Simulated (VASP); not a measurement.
Ta, 1 atom in the cell. The structure is cubic, space group Fm-3m (No. 225). The conventional cell has a = 4.140 Å, b = 4.140 Å, c = 4.140 Å, α = 90.00°, β = 90.00°, γ = 90.00°. Ta (site symmetry m-3m) has 12 Ta at 2.93 Å within 3.9 Å. This isn't the form of Ta at room conditions, which is bcc.

| Item | Value |
| --- | --- |
| Program | VASP 6.6.1 |
| Task | single point |
| Functional | LDA |
| Potentials or basis | VASP PAW LDA potentials, release 64 (Ta_pv) |
| Cutoff | 500 eV |
| k mesh | 14 × 14 × 14 |
| Occupations | gaussian, width 0.1 eV |
| Spin | no spin polarisation |
| Dipole correction | no |
| Further INCAR settings | ALGO = Normal; EDIFF = 1e-06; NBANDS = 12 |

Potentials or basis: VASP PAW LDA potentials, release 64 (Ta_pv).

Command:

```console
$ cat potpaw_LDA.64/Ta_pv/POTCAR > POTCAR
$ mpirun -np 1 vasp_std > vasp.out
```

Hardware: 1 thread of Intel Xeon 8481C, with other jobs on the host.

**Question.** How long does it take, and how much memory?

**Answer.** Run time: 11 s on 1 thread of Intel Xeon 8481C, on a shared host, peak memory 0.14 GiB. Counts: scf iterations 10, k points 104.
